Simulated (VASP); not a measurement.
Input of a VASP 6.6.1 run:

INCAR

```
SYSTEM = CdS
ALGO     = Normal         ! electronic algorithm
EDIFF    = 1E-7           ! SCF threshold, eV
EDIFFG   = -0.002         ! ionic threshold
ENCUT    = 450            ! plane-wave cutoff, eV
GGA      = PS             ! functional
GGA_COMPAT= .False.      
IBRION   = 2              ! ionic algorithm
ISIF     = 2              ! what is computed and relaxed
ISMEAR   = 0              ! smearing method
LASPH    = .True.         ! aspherical terms in the spheres
LCHARG   = .False.        ! write CHGCAR
LREAL    = .False.        ! projectors in reciprocal space
LWAVE    = .False.        ! write WAVECAR
NELM     = 120            ! most SCF steps
NELMIN   = 4            
NSW      = 60             ! ionic steps
PREC     = Accurate       ! precision mode
SIGMA    = 0.02           ! smearing width, eV
```

File KPOINTS:

```
k-points
0
Gamma
  6 6 4
  0 0 0
```

File POSCAR:

```
CdS
1.0
    4.2859173375      0.0000000000      0.0000000000
   -2.1429586687      3.7117132928      0.0000000000
    0.0000000000      0.0000000000      6.5054329027
Cd S
2 2
Direct
    0.3333333333      0.6666666667     -0.0066119854
    0.6666666667      0.3333333333      0.4933880146
    0.3333333333      0.6666666667      0.3836119854
    0.6666666667      0.3333333333      0.8836119854
```

Potentials or basis: VASP PAW PBE potentials, release 64 (Cd, S).

Launch:

```sh
$ cat potpaw_PBE.64/Cd/POTCAR potpaw_PBE.64/S/POTCAR > POTCAR
$ mpirun -np 1 vasp_std > vasp.out
```

Problem. What does it give for the band gap on the k mesh?

Solution. 0.95 eV.

Problem. Estimate the energy gained by relaxing.

Solution. 0.2 meV/atom.

Final structure:
```
CELL_PARAMETERS angstrom
4.28592 0.00000 0.00000
-2.14296 3.71171 0.00000
0.00000 0.00000 6.50543
ATOMIC_POSITIONS crystal
Cd 0.33333 0.66667 0.99229
Cd 0.66667 0.33333 0.49229
S 0.33333 0.66667 0.38471
S 0.66667 0.33333 0.88470
```

Caveat: the cell differs from its parent crystal (strained cell).

Time and hardware: the PBEsol relaxation behind this (4 atoms in its input) took 51 s on one MPI rank of AMD EPYC 9755. The host was shared with other jobs.
